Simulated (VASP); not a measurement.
# CdPtC2N2 (P-1) in VASP: further runs, part 2 of 2

VASP 6.6.1.

## (3) Relaxation of cell and atoms, PBE

Contents of INCAR:

```
ALGO = Normal ; EDIFF = 1E-6
EDIFFG = -0.04 ; ENCUT = 600
GGA = PE ; IBRION = 2
ISIF = 3 ; ISMEAR = 0
LASPH = True ; LCHARG = False
LREAL = False ; LWAVE = False
NELM = 60 ; NSW = 90
PREC = Accurate ; SIGMA = 0.1
```

Contents of KPOINTS:

```
k-points
0
Gamma
  4 4 2
```

Contents of POSCAR:

```
CdPtC2N2
1.0
    4.0679659400      0.0000000000      0.0000000000
    1.5708469600      4.3371149700      0.0000000000
    0.6830473000      1.7845939000      8.1548312900
Cd Pt C N
1 1 2 2
Direct
    0.0000000000      0.0000000000      0.0000000000
    0.5000000000      0.5000000000      0.5000000000
    0.8067973400      0.1932026600      0.1932026600
    0.1932026600      0.8067973400      0.8067973400
    0.6938302600      0.3061697400      0.3061697400
    0.3061697400      0.6938302600      0.6938302600
```

Potentials or basis: VASP PAW PBE potentials, release 64 (Cd, Pt, C, N).

Launch:

```bash
$ cat potpaw_PBE.64/Cd/POTCAR potpaw_PBE.64/Pt/POTCAR potpaw_PBE.64/C/POTCAR potpaw_PBE.64/N/POTCAR > POTCAR
$ mpirun -np 1 vasp_std > vasp.out
```

OUTCAR:

```text
EDIFF = 1E-6
   EDIFFG = -0.04
   ENCUT = 600
   GGA = PE
   IBRION = 2
   ISIF = 3
   ISMEAR = 0
   LASPH = True
   LREAL = False
   NELM = 60
   NSW = 90
   PREC = Accurate

 ion  position               nearest neighbor table
   1  0.000  0.000  0.000-   3 2.00   4 2.00
   2  0.500  0.500  0.500-   5 2.01   6 2.01
   3  0.807  0.193  0.193-   5 1.17   1 2.00
   4  0.193  0.807  0.807-   6 1.17   1 2.00
   5  0.694  0.306  0.306-   3 1.17   2 2.01
   6  0.306  0.694  0.694-   4 1.17   2 2.01

  LATTYP: Found a triclinic cell.
 ALAT       =     4.0679659400
 B/A-ratio  =     2.7544482013
 C/A-ratio  =     1.1339381962
 COS(alpha) =     0.0060969120
 COS(beta)  =     0.3405392564
 COS(gamma) =     0.6468657984

  Lattice vectors:

 A1 = (  -4.0679659400,   0.0000000000,   0.0000000000)
 A2 = (  -7.2481322200,   2.5525210700,  -8.1548312900)
 A3 = (  -1.5708469600,  -4.3371149700,   0.0000000000)

Analysis of symmetry for initial positions (statically):
=====================================================================
 Subroutine PRICEL returns:
 Original cell was already a primitive cell.

 Routine SETGRP: Setting up the symmetry group for a
 triclinic supercell.

 Subroutine GETGRP returns: Found  2 space group operations
 (whereof  2 operations were pure point group operations)
 out of a pool of  2 trial point group operations.

The static configuration has the point symmetry S_2 .

Analysis of symmetry for dynamics (positions and initial velocities):
=====================================================================
 Subroutine PRICEL returns:
 Original cell was already a primitive cell.

 Routine SETGRP: Setting up the symmetry group for a
 triclinic supercell.

 Subroutine GETGRP returns: Found  2 space group operations
 (whereof  2 operations were pure point group operations)
 out of a pool of  2 trial point group operations.

The dynamic configuration has the point symmetry S_2 .

 Subroutine INISYM returns: Found  2 space group operations
 (whereof  2 operations are pure point group operations),
 and found     1 'primitive' translations

----------------------------------------------------------------------------------------

                                     Primitive cell

  volume of cell :     143.8776

  direct lattice vectors                    reciprocal lattice vectors
     4.067965940  0.000000000  0.000000000     0.245823100 -0.089033948 -0.001106015
     1.570846960  4.337114970  0.000000000     0.000000000  0.230568017 -0.050457240
     0.683047300  1.784593900  8.154831290     0.000000000  0.000000000  0.122626694

  length of vectors
     4.067965940  4.612821960  8.375715036     0.261452221  0.236024456  0.122626694

  position of ions in fractional coordinates (direct lattice)
     0.000000000  0.000000000  0.000000000
     0.500000000  0.500000000  0.500000000
     0.806797340  0.193202660  0.193202660
     0.193202660  0.806797340  0.806797340
     0.693830260  0.306169740  0.306169740
     0.306169740  0.693830260  0.693830260

  ion indices of the primitive-cell ions
   primitive index   ion index
                 1           1
                 2           2
                 3           3
                 4           4
                 5           5
                 6           6

[... 54 lines left out ...]
   NGX,Y,Z   is equivalent  to a cutoff of  13.08, 14.42, 13.89 a.u.
   NGXF,Y,Z  is equivalent  to a cutoff of  26.15, 28.83, 27.79 a.u.
 SYSTEM =  unknown system
   PREC   = accura    normal or accurate (medium, high low for compatibility)
   ISTART =      0    job   : 0-new  1-cont  2-samecut
   ICHARG =      2    charge: 1-file 2-atom 10-const
   ISPIN  =      1    spin polarized calculation?
   LNONCOLLINEAR =      F non collinear calculations
   LSORBIT =      F    spin-orbit coupling
   LASPH  =      T    aspherical Exc in radial PAW
   ENCUT  =  600.0 eV  44.10 Ry    6.64 a.u.   8.12  9.21 16.73*2*pi/ulx,y,z
   NELM   =     60;   NELMIN=  2; NELMDL= -5     # of ELM steps
   EDIFF  = 0.1E-05   stopping-criterion for ELM
   LREAL  =      F    real-space projection
   EDIFFG = -.4E-01   stopping-criterion for IOM
   NSW    =     90    number of steps for IOM
   IBRION =      2    ionic relax: 0-MD 1-quasi-New 2-CG
   NFREE  =      1    steps in history (QN), initial steepest desc. (CG)
   ISIF   =      3    stress and relaxation
   ISYM   =      2    0-nonsym 1-usesym 2-fastsym
   POTIM  = 0.5000    time-step for ionic-motion
   TEBEG  =    0.0;   TEEND  =   0.0 temperature during run
   PSTRESS=    0.0 pullay stress
   NELECT =      40.0000    total number of electrons
   NUPDOWN=      -1.0000    fix difference up-down
   EMIN   =  10.00;   EMAX   =-10.00  energy-range for DOS
   EFERMI =   0.00;   METHOD = LEGACY
   ISMEAR =     0;   SIGMA  =   0.10  broadening in eV -4-tet -1-fermi 0-gaus
   EFERMI_NEDOS =   21; number of points for ismear=-14 and -15
   IALGO  =     38    algorithm
   IMIX   =      4    mixing-type and parameters
     AMIX     =   0.40;   BMIX     =  1.00
     AMIX_MAG =   1.60;   BMIX_MAG =  1.00
  volume/ion in A,a.u.               =      23.98       161.82
  Fermi-wavevector in a.u.,A,eV,Ry     =   1.068473  2.019122 15.532895  1.141636
  Thomas-Fermi vector in A             =   2.204123
   LORBIT       =      0    0 simple, 1 ext, 2 COOP (PROOUT), +10 PAW based schemes
   GGA     = PE    functional components
   LHFCALC =     F    Hartree Fock is set to
   AEXX    =    0.0000 exact exchange contribution
   IVDW    =     0    specifies the selected vdW correction
   LEPSILON=     F    determine dielectric tensor
   LRPA    =     F    only Hartree local field effects (RPA)
 conjugate gradient relaxation of ions
 non-spin polarized calculation
 Gauss-broadening in eV      SIGMA  =   0.10
  energy-cutoff  :      600.00
  volume of cell :      143.88
 maximum number of plane-waves:      4828
   NGX = 17   NGY = 19   NGZ = 33

--------------------------------------- Ionic step        1  -------------------------------------------

 number of electron      40.0000003 magnetization

 Free energy of the ion-electron system (eV)
  ---------------------------------------------------
  ext. energy  EPLUGINS =         0.00000000
  ---------------------------------------------------
  free energy    TOTEN  =       -37.57125356 eV

  energy without entropy =      -37.56048634  energy(sigma->0) =      -37.56586995

------------------------ aborting loop because EDIFF is reached ----------------------------------------

  FORCE on cell =-STRESS in cart. coord.  units (eV):
  Direction    XX          YY          ZZ          XY          YZ          ZX
  --------------------------------------------------------------------------------------
  -------------------------------------------------------------------------------------
  Total       -0.6196804     -0.8711743     -4.0511801      0.3897627     -1.7083939      0.4603520
  in kB       -6.9005727     -9.7011319    -45.1127089      4.3402787    -19.0241553      5.1263399
  external PRESSURE =     -20.5714712 kB  Pullay stress =       0.0000000 kB
[... 101 lines left out ...]
  FREE ENERGIE OF THE ION-ELECTRON SYSTEM (eV)
  ---------------------------------------------------
  free  energy   TOTEN  =       -37.7535792906 eV

  energy  without entropy=      -37.7426899556  energy(sigma->0) =      -37.74813462

 E-fermi :   2.7390     XC(G=0): -10.0434

 val. band max:        2.7229817801   @ k =   0.5000   0.0000   0.5000
 cond. band min:       3.3715390037   @ k =   0.2500   0.0000   0.5000
 fundamental gap:      0.6485572236
 Fermi energy:         2.7389589792

 k-point     1 :       0.0000    0.0000    0.0000
  band No.  band energies     occupation
      1     -16.0321      2.00000
      2     -14.8025      2.00000
      3      -7.4199      2.00000
      4      -6.3003      2.00000
      5      -5.9409      2.00000
      6      -5.8772      2.00000
[... 529 lines left out ...]
     23       6.7128      0.00000
     24       7.2503      0.00000

[... ionic steps 4 to 82 ...]

--------------------------------------- Ionic step       83  -------------------------------------------

 number of electron      40.0000007 magnetization

------------------------ aborting loop because EDIFF is reached ----------------------------------------
[... 75 lines left out ...]
--------------------------------------- Ionic step       85  -------------------------------------------

 number of electron      40.0000007 magnetization

 Free energy of the ion-electron system (eV)
  ---------------------------------------------------
  ext. energy  EPLUGINS =         0.00000000
  ---------------------------------------------------
  free energy    TOTEN  =       -39.27277062 eV

  energy without entropy =      -39.27277040  energy(sigma->0) =      -39.27277051

 E-fermi :   1.2251     XC(G=0):  -9.1126

 val. band max:        0.9085542457   @ k =   0.5000   0.5000   0.0000
 cond. band min:       1.5387950958   @ k =   0.5000   0.5000   0.0000
 fundamental gap:      0.6302408502
 Fermi energy:         1.2251434430

 k-point     1 :       0.0000    0.0000    0.0000
  band No.  band energies     occupation
      1     -17.0522      2.00000
      2     -16.5528      2.00000
      3      -8.6280      2.00000
      4      -7.6749      2.00000
      5      -6.9979      2.00000
      6      -6.9893      2.00000
[... 562 lines left out ...]
  FREE ENERGIE OF THE ION-ELECTRON SYSTEM (eV)
  ---------------------------------------------------
  free  energy   TOTEN  =       -39.2727706185 eV

  energy  without entropy=      -39.2727704002  energy(sigma->0) =      -39.27277051

 reached required accuracy - stopping structural energy minimisation
```

Run time: 64 min. Hardware: 1 thread of AMD EPYC 7R13 (Zen 3), shared host; peak memory 0.35 GiB.

Results:

```
Free energy                           : -39.2728 eV
Relaxed volume                        : 17.74 Å³/atom
Relaxed cell                          : a = 4.215 Å, b = 5.838 Å, c = 6.224 Å, α = 47.58°, β = 72.50°, γ = 71.59°
Space group after relaxing (to 0.1 Å) : P-1 (No. 2)
Energy gained by relaxing             : 283.6 meV/atom
Ionic steps                           : 85
Pressure after relaxing               : -0.1 GPa
Largest force after relaxing          : 0.028 eV/Å
Band gap on the k mesh                : 0.63 eV
```

Forces in eV/Å, atoms in the order of the input:
```
Cd   0.000  0.000  0.000
Pt   0.000  0.000  0.000
C   -0.012 -0.022 -0.004
C    0.012  0.022  0.004
N    0.000  0.028  0.001
N    0.000 -0.028 -0.001
```

The path:
```tsv
step	energy change (eV)	largest force (eV/Å)	pressure (GPa)	volume (Å³)
1	0.0000	2.4670	-2.06	143.88
4	-0.1607	1.9460	5.78	137.29
7	-0.3461	0.5252	-0.30	140.70
10	-0.3640	0.3912	-0.47	139.94
13	-0.3900	0.8353	1.50	136.66
16	-0.4428	0.8926	1.59	134.89
19	-1.0067	1.7108	1.08	116.80
22	-0.9999	1.8388	3.49	102.08
25	-1.1338	1.9921	-0.65	107.04
28	-1.2308	0.8299	-1.32	106.20
31	-1.3442	1.2953	-0.14	103.72
34	-1.3867	0.5678	0.31	102.22
37	-1.4330	0.4875	2.30	102.26
40	-1.4599	1.2710	0.97	103.20
43	-1.5420	1.3207	0.35	107.47
46	-1.5681	0.2684	0.12	107.90
49	-1.5833	0.2476	-0.69	107.63
52	-1.6144	1.3296	0.21	104.76
55	-1.6323	0.4087	-0.80	103.57
58	-1.6410	0.5701	-0.44	102.66
61	-1.6503	0.5574	0.88	100.74
64	-1.6603	0.9019	1.59	101.05
67	-1.6811	0.2797	0.29	102.22
70	-1.6835	0.0915	-0.09	102.68
73	-1.6862	0.1368	0.50	102.79
76	-1.6928	0.7394	-0.53	104.53
79	-1.6953	0.6328	-0.48	104.86
82	-1.6995	0.2684	-0.13	107.62
85	-1.7015	0.0283	-0.12	106.44
```

Final structure:
```
CELL_PARAMETERS angstrom
4.18734 0.01683 0.48375
1.74680 5.51891 0.75370
1.28173 3.33919 5.09348
ATOMIC_POSITIONS crystal
Cd 0.00000 0.00000 0.00000
Pt 0.50000 0.50000 0.50000
C 0.79766 0.20687 0.19994
C 0.20234 0.79313 0.80006
N 0.68542 0.31399 0.31694
N 0.31458 0.68601 0.68306
```

Caveat: the volume moved by over 15 % at a fixed basis, so the end points are rough; spin-orbit coupling is left out, which moves the levels of the heavy elements.

The gap in the log of VASP goes by the Fermi energy; the results here count the filled bands.